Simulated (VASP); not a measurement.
# In2Se (Fm-3m) in VASP: single point with PBE

Aim: the single point of In2Se with PBE.

Program: VASP 6.6.1. These are calculated values, not measurements. Logs are shortened: lines on timing, memory, paths and dates and some standing lists are left out, and cuts for length are marked.

**1. The cell of the first run**

Symmetry: Fm-3m, No. 225, cubic system. The conventional cell has a = 6.570 Å, b = 6.570 Å, c = 6.570 Å, α = 90.00°, β = 90.00°, γ = 90.00°. Se (site symmetry m-3m) has 8 In at 2.84 Å within 3.7 Å. In (site symmetry -43m) has 4 Se at 2.84 Å and 6 In at 3.29 Å within 3.7 Å.

**2. Single point, PBE**

File INCAR:

```
SYSTEM = In2Se
PREC     = Accurate       ! precision mode
ENCUT    = 500            ! plane-wave cutoff, eV
EDIFF    = 1E-6           ! SCF threshold, eV
ISMEAR   = 0              ! smearing method
SIGMA    = 0.05           ! smearing width, eV
LREAL    = .FALSE.        ! projectors in reciprocal space
LASPH    = .TRUE.         ! aspherical terms in the spheres
NELM     = 120            ! most SCF steps
ALGO     = Normal         ! electronic algorithm
ISIF     = 2              ! what is computed and relaxed
LWAVE    = .FALSE.        ! write WAVECAR
LCHARG   = .TRUE.         ! write CHGCAR
GGA      = PE             ! functional
LELF     = .TRUE.         ! ELF
LVHAR    = .TRUE.       
NBANDS   = 23             ! bands
GGA_COMPAT= .FALSE.
```

File KPOINTS:

```
regular mesh
0
G
  4 4 4
  0 0 0
```

File POSCAR:

```
In2Se
1.0
    0.0000000000      3.2850433668      3.2850433668
    3.2850433668      0.0000000000      3.2850433668
    3.2850433668      3.2850433668      0.0000000000
Se In
1 2
Direct
    0.0000000000      0.0000000000      0.0000000000
    0.2500000000      0.2500000000      0.2500000000
    0.7500000000      0.7500000000      0.7500000000
```

Potentials or basis: VASP PAW PBE potentials, release 64 (Se, In_d).

On the command line:

```console
$ cat potpaw_PBE.64/Se/POTCAR potpaw_PBE.64/In_d/POTCAR > POTCAR
$ mpirun -np 1 vasp_std > vasp.out
```

OUTCAR:

```text
SYSTEM = In2Se
   PREC = Accurate
   ENCUT = 500
   EDIFF = 1E-6
   ISMEAR = 0
   LREAL = .FALSE.
   LASPH = .TRUE.
   NELM = 120
   ISIF = 2
   GGA = PE

 ion  position               nearest neighbor table
   1  0.000  0.000  0.000-   3 2.84   3 2.84   3 2.84   2 2.84   3 2.84   2 2.84   2 2.84   2 2.84

   2  0.250  0.250  0.250-   1 2.84   1 2.84   1 2.84   1 2.84   3 3.29   3 3.29   3 3.29   3 3.29
                             3 3.29   3 3.29
   3  0.750  0.750  0.750-   1 2.84   1 2.84   1 2.84   1 2.84   2 3.29   2 3.29   2 3.29   2 3.29
                             2 3.29   2 3.29

  LATTYP: Found a face centered cubic cell.
 ALAT       =     6.5700867336

  Lattice vectors:

 A1 = (   0.0000000000,   3.2850433668,   3.2850433668)
 A2 = (   3.2850433668,   0.0000000000,   3.2850433668)
 A3 = (   3.2850433668,   3.2850433668,   0.0000000000)

Analysis of symmetry for initial positions (statically):
=====================================================================
 Subroutine PRICEL returns:
 Original cell was already a primitive cell.

 Routine SETGRP: Setting up the symmetry group for a
 face centered cubic supercell.

 Subroutine GETGRP returns: Found 48 space group operations
 (whereof 48 operations were pure point group operations)
 out of a pool of 48 trial point group operations.

The static configuration has the point symmetry O_h .

Analysis of symmetry for dynamics (positions and initial velocities):
=====================================================================
 Subroutine PRICEL returns:
 Original cell was already a primitive cell.

 Routine SETGRP: Setting up the symmetry group for a
 face centered cubic supercell.

 Subroutine GETGRP returns: Found 48 space group operations
 (whereof 48 operations were pure point group operations)
 out of a pool of 48 trial point group operations.

The dynamic configuration has the point symmetry O_h .

 Subroutine INISYM returns: Found 48 space group operations
 (whereof 48 operations are pure point group operations),
 and found     1 'primitive' translations

----------------------------------------------------------------------------------------

                                     Primitive cell

  volume of cell :      70.9012

  direct lattice vectors                    reciprocal lattice vectors
     0.000000000  3.285043367  3.285043367    -0.152204992  0.152204992  0.152204992
     3.285043367  0.000000000  3.285043367     0.152204992 -0.152204992  0.152204992
     3.285043367  3.285043367  0.000000000     0.152204992  0.152204992 -0.152204992

  length of vectors
     4.645752882  4.645752882  4.645752882     0.263626780  0.263626780  0.263626780

  position of ions in fractional coordinates (direct lattice)
     0.000000000  0.000000000  0.000000000
     0.250000000  0.250000000  0.250000000
     0.750000000  0.750000000  0.750000000

  ion indices of the primitive-cell ions
   primitive index   ion index
                 1           1
                 2           2
                 3           3

----------------------------------------------------------------------------------------

 KPOINTS: regular mesh

Automatic generation of k-mesh.
 Grid dimensions read from file:
 generate k-points for:    4    4    4

 Generating k-lattice:

  Cartesian coordinates                     Fractional coordinates (reciprocal lattice)
    -0.038051248  0.038051248  0.038051248     0.250000000  0.000000000  0.000000000
     0.038051248 -0.038051248  0.038051248     0.000000000  0.250000000  0.000000000
     0.038051248  0.038051248 -0.038051248     0.000000000  0.000000000  0.250000000

  Length of vectors
     0.065906695  0.065906695  0.065906695

  Shift w.r.t. Gamma in fractional coordinates (k-lattice)
     0.000000000  0.000000000  0.000000000

 Subroutine IBZKPT returns following result:
 ===========================================

 Found      8 irreducible k-points:

 Following reciprocal coordinates:
            Coordinates               Weight
  0.000000  0.000000  0.000000      1.000000
  0.250000  0.000000  0.000000      8.000000
  0.500000  0.000000  0.000000      4.000000
  0.250000  0.250000  0.000000      6.000000
  0.500000  0.250000  0.000000     24.000000
 -0.250000  0.250000  0.000000     12.000000
  0.500000  0.500000  0.000000      3.000000
 -0.250000  0.500000  0.250000      6.000000
   k-points           NKPTS =      8   k-points in BZ     NKDIM =      8   number of bands    NBANDS=     23
   number of dos      NEDOS =    301   number of ions     NIONS =      3
   total plane-waves  NPLWV =  46656
   dimension x,y,z NGX =    36 NGY =   36 NGZ =   36
   dimension x,y,z NGXF=    72 NGYF=   72 NGZF=   72
   ions per type =               1   2
   NGX,Y,Z   is equivalent  to a cutoff of  12.88, 12.88, 12.88 a.u.
   NGXF,Y,Z  is equivalent  to a cutoff of  25.76, 25.76, 25.76 a.u.
 SYSTEM =  In2Se
   PREC   = accura    normal or accurate (medium, high low for compatibility)
   ISTART =      0    job   : 0-new  1-cont  2-samecut
   ICHARG =      2    charge: 1-file 2-atom 10-const
   ISPIN  =      1    spin polarized calculation?
   LNONCOLLINEAR =      F non collinear calculations
   LSORBIT =      F    spin-orbit coupling
   LASPH  =      T    aspherical Exc in radial PAW
   ENCUT  =  500.0 eV  36.75 Ry    6.06 a.u.   8.47  8.47  8.47*2*pi/ulx,y,z
   NELM   =    120;   NELMIN=  2; NELMDL= -5     # of ELM steps
   EDIFF  = 0.1E-05   stopping-criterion for ELM
   LREAL  =      F    real-space projection
   EDIFFG = 0.1E-04   stopping-criterion for IOM
   NSW    =      0    number of steps for IOM
   IBRION =     -1    ionic relax: 0-MD 1-quasi-New 2-CG
   NFREE  =      0    steps in history (QN), initial steepest desc. (CG)
   ISIF   =      2    stress and relaxation
   ISYM   =      2    0-nonsym 1-usesym 2-fastsym
   POTIM  = 0.5000    time-step for ionic-motion
   TEBEG  =    0.0;   TEEND  =   0.0 temperature during run
   PSTRESS=    0.0 pullay stress
   NELECT =      32.0000    total number of electrons
   NUPDOWN=      -1.0000    fix difference up-down
   EMIN   =  10.00;   EMAX   =-10.00  energy-range for DOS
   EFERMI =   0.00;   METHOD = LEGACY
   ISMEAR =     0;   SIGMA  =   0.05  broadening in eV -4-tet -1-fermi 0-gaus
   EFERMI_NEDOS =   21; number of points for ismear=-14 and -15
   IALGO  =     38    algorithm
   IMIX   =      4    mixing-type and parameters
     AMIX     =   0.40;   BMIX     =  1.00
     AMIX_MAG =   1.60;   BMIX_MAG =  1.00
  volume/ion in A,a.u.               =      23.63       159.49
  Fermi-wavevector in a.u.,A,eV,Ry     =   1.255761  2.373045 21.455519  1.576936
  Thomas-Fermi vector in A             =   2.389502
   LORBIT       =      0    0 simple, 1 ext, 2 COOP (PROOUT), +10 PAW based schemes
   GGA     = PE    functional components
   LHFCALC =     F    Hartree Fock is set to
   AEXX    =    0.0000 exact exchange contribution
   IVDW    =     0    specifies the selected vdW correction
   LEPSILON=     F    determine dielectric tensor
   LRPA    =     F    only Hartree local field effects (RPA)
 non-spin polarized calculation
 Gauss-broadening in eV      SIGMA  =   0.05
  energy-cutoff  :      500.00
  volume of cell :       70.90
 maximum number of plane-waves:      1812
 NGX is ok and might be reduce to    36
   NGX = 17   NGY = 17   NGZ = 17

 number of electron      32.0000004 magnetization

 Free energy of the ion-electron system (eV)
  ---------------------------------------------------
  ext. energy  EPLUGINS =         0.00000000
  ---------------------------------------------------
  free energy    TOTEN  =        -7.61443349 eV

  energy without entropy =       -7.61277719  energy(sigma->0) =       -7.61360534

 E-fermi :   8.0394     XC(G=0): -10.1952

 val. band max:        7.6889614157   @ k =   0.0000   0.0000   0.0000
 cond. band min:       8.0736093499   @ k =  -0.2500   0.5000   0.2500
 fundamental gap:      0.3846479342
 Fermi energy:         8.0394058324

 k-point     1 :       0.0000    0.0000    0.0000
  band No.  band energies     occupation
      1      -7.2841      2.00000
      2      -7.2841      2.00000
      3      -7.2536      2.00000
      4      -7.2158      2.00000
      5      -7.2158      2.00000
      6      -7.2158      2.00000
[... 15 lines left out ...]
     22      12.9144      0.00000
     23      13.9373      0.00000

 k-point     2 :       0.2500    0.0000    0.0000
  band No.  band energies     occupation
      1      -7.5904      2.00000
      2      -7.2117      2.00000
      3      -7.2117      2.00000
      4      -7.1542      2.00000
      5      -7.1542      2.00000
      6      -6.9405      2.00000
[... 15 lines left out ...]
     22      13.2204      0.00000
     23      16.9693      0.00000

 k-point     3 :       0.5000    0.0000    0.0000
  band No.  band energies     occupation
      1      -7.6749      2.00000
      2      -7.0704      2.00000
      3      -7.0704      2.00000
      4      -7.0130      2.00000
      5      -7.0130      2.00000
      6      -7.0006      2.00000
[... 15 lines left out ...]
     22      13.1004      0.00000
     23      15.1942      0.00000

 k-point     4 :       0.2500    0.2500    0.0000
  band No.  band energies     occupation
      1      -7.6705      2.00000
      2      -7.2684      2.00000
      3      -7.1361      2.00000
      4      -7.1074      2.00000
      5      -7.1074      2.00000
      6      -6.9453      2.00000
[... 15 lines left out ...]
     22      14.5601      0.00000
     23      14.5601      0.00000

 k-point     5 :       0.5000    0.2500    0.0000
  band No.  band energies     occupation
      1      -7.7410      2.00000
      2      -7.1866      2.00000
      3      -7.0797      2.00000
      4      -7.0559      2.00000
      5      -7.0374      2.00000
      6      -7.0065      2.00000
[... 15 lines left out ...]
     22      14.2290      0.00000
     23      15.6034      0.00000

 k-point     6 :      -0.2500    0.2500    0.0000
  band No.  band energies     occupation
      1      -7.6968      2.00000
      2      -7.1920      2.00000
      3      -7.1220      2.00000
      4      -7.0350      2.00000
      5      -7.0250      2.00000
      6      -7.0213      2.00000
[... 15 lines left out ...]
     22      14.8584      0.00000
     23      16.0463      0.00000

 k-point     7 :       0.5000    0.5000    0.0000
  band No.  band energies     occupation
      1      -7.8057      2.00000
      2      -7.2527      2.00000
      3      -7.1087      2.00000
      4      -7.0227      2.00000
      5      -7.0227      2.00000
      6      -6.9905      2.00000
[... 15 lines left out ...]
     22      14.5443      0.00000
     23      15.4642      0.00000

 k-point     8 :      -0.2500    0.5000    0.2500
  band No.  band energies     occupation
      1      -7.7663      2.00000
      2      -7.1600      2.00000
      3      -7.1600      2.00000
      4      -7.1092      2.00000
      5      -7.0055      2.00000
      6      -7.0055      2.00000
[... 15 lines left out ...]
     22      15.4688      0.00000
     23      16.0279      0.00000

------------------------ aborting loop because EDIFF is reached ----------------------------------------

  FORCE on cell =-STRESS in cart. coord.  units (eV):
  Direction    XX          YY          ZZ          XY          YZ          ZX
  --------------------------------------------------------------------------------------
  -------------------------------------------------------------------------------------
  Total        8.7812254      8.7812254      8.7812254      0.0000000      0.0000000      0.0000000
  in kB      198.4323103    198.4323103    198.4323103      0.0000000      0.0000000      0.0000000
  external PRESSURE =     198.4323103 kB  Pullay stress =       0.0000000 kB

 VOLUME and BASIS-vectors are now :
 -----------------------------------------------------------------------------
  energy-cutoff  :      500.00
  volume of cell :       70.90
      direct lattice vectors                 reciprocal lattice vectors
     0.000000000  3.285043367  3.285043367    -0.152204992  0.152204992  0.152204992
     3.285043367  0.000000000  3.285043367     0.152204992 -0.152204992  0.152204992
     3.285043367  3.285043367  0.000000000     0.152204992  0.152204992 -0.152204992

 POSITION                                       TOTAL-FORCE (eV/Angst)
 -----------------------------------------------------------------------------------
      0.00000      0.00000      0.00000         0.000000      0.000000      0.000000
      1.64252      1.64252      1.64252         0.000000      0.000000      0.000000
      4.92757      4.92757      4.92757        -0.000000     -0.000000     -0.000000
 -----------------------------------------------------------------------------------
    total drift:                                0.000000      0.000000      0.000000

  FREE ENERGIE OF THE ION-ELECTRON SYSTEM (eV)
  ---------------------------------------------------
  free  energy   TOTEN  =        -7.6144334858 eV

  energy  without entropy=       -7.6127771924  energy(sigma->0) =       -7.61360534
```

It took 23 s on 1 thread of AMD EPYC 7R43 (Zen 3), shared host; peak memory 0.17 GiB.

Results:

```yaml
Free_energy: -7.6144 eV
Pressure: 19.8 GPa
Band_gap_on_the_k_mesh: zero (band 16 reaches 8.57 eV, above the bottom of band 17 at 7.69 eV)
```

Caveat: the k points lie up to 0.41 Å⁻¹ apart; spin-orbit coupling is left out, which moves the levels of the heavy elements.
